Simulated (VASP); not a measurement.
Write the native input for VASP 6.6.1 that does the following.

| Quantity | Value |
| --- | --- |
| Task | single point |
| Functional | LDA |
| Potentials or basis | VASP PAW LDA potentials, release 64 (Sn_d, O) |
| Cutoff | 520 eV |
| k mesh | 6 × 6 × 8 |
| Occupations | gaussian, width 0.05 eV |
| Spin | no spin polarisation |
| Dipole correction | no |
| Further INCAR settings | ALGO = Normal; EDIFF = 1e-06; NBANDS = 35 |

The structure of SnO2 lies in POSCAR:

```
SnO2
1.0
    4.7212714757      0.0000000000      0.0000000000
    0.0000000000      4.7242464866      0.0000000000
    0.0000000000      0.0000000000      3.1900194031
Sn O
2 4
Direct
    0.4970104595      0.5029993745      0.5000000000
    0.0000000000      0.0000000000      0.0000000000
    0.3055669669      0.3065721211      0.0000000000
    0.8055669669      0.1934278789      0.5000000000
    0.1944330331      0.8065721211      0.5000000000
    0.6944330331      0.6934278789      0.0000000000
```

This cell differs from its parent crystal: atom 1 (Sn) moved -0.020 Å towards its neighbour atom 4 (O) at 2.044 Å.

These files were run (other wordings do the same):

INCAR

```
SYSTEM = SnO2
PREC = Accurate
ENCUT = 520
EDIFF = 1E-6
ISMEAR = 0
SIGMA = 0.05
LREAL = .FALSE.
LASPH = .TRUE.
NELM = 80
ALGO = Normal
ISIF = 2
LWAVE = .FALSE.
LCHARG = .TRUE.
LELF = .TRUE.
LVHAR = .TRUE.
NBANDS = 35
```

KPOINTS

```
Automatic mesh
0
G
  6 6 8
  0 0 0
```

Potentials or basis: VASP PAW LDA potentials, release 64 (Sn_d, O).

Command:

```console
$ cat potpaw_LDA.64/Sn_d/POTCAR potpaw_LDA.64/O/POTCAR > POTCAR
$ mpirun -np 1 vasp_std > vasp.out
```

It gave:

| Item | Value |
| --- | --- |
| Pressure | 1.1 GPa |
| Largest force | 0.491 eV/Å |
| Band gap on the k mesh | 1.19 eV |

Caveat: the cell differs from its parent crystal (atom 1 (Sn) moved -0.020 Å towards its neighbour atom 4 (O) at 2.044 Å); spin-orbit coupling is left out, which moves the levels of the heavy elements.

Run time: 2.2 min on 1 thread of Intel Xeon 8481C, with other jobs on the host, peak memory 0.29 GiB.
